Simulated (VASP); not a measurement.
**AlN: single point with PBE+D3(BJ)**

AlN, a slab with vacuum:

```
CELL_PARAMETERS angstrom
2.92600 0.00000 0.00000
-1.46300 2.53399 0.00000
0.00000 0.00000 28.00000
ATOMIC_POSITIONS crystal
Al 0.33333 0.66667 0.51020
N 0.66667 0.33333 0.48980
```

```json
{
 "Program": "VASP 6.6.1",
 "Task": "single point",
 "Functional": "PBE",
 "Dispersion": "D3(BJ)",
 "Potentials or basis": "VASP PAW PBE potentials, release 64 (Al, N)",
 "Cutoff": "520 eV",
 "k mesh": "9 × 9 × 1",
 "Occupations": "gaussian, width 0.02 eV",
 "Spin": "no spin polarisation",
 "Dipole correction": "yes",
 "Further INCAR settings": "ALGO = Normal; EDIFF = 1e-06; NBANDS = 11; NELMDL = -8"
}
```

```
Largest force              : 2.629 eV/Å
Band gap on the k mesh     : 1.10 eV
Dispersion energy per atom : -0.105 eV
```

Forces on the atoms (eV/Å):
```
Al   0.000  0.000 -2.629
N    0.000  0.000  2.629
```

Levels at points of the mesh, in eV from the valence-band top:
```
           k point  band 1  band 2  band 3  band 4  band 5  band 6  band 7  band 8  band 9
(0.00, 0.00, 0.00)  -14.30   -3.64    0.00    0.00    1.10    3.52    4.04    5.03    6.28
```

It took 60 s on 1 thread of Intel Xeon 8481C (shared host), peak memory 0.34 GiB.
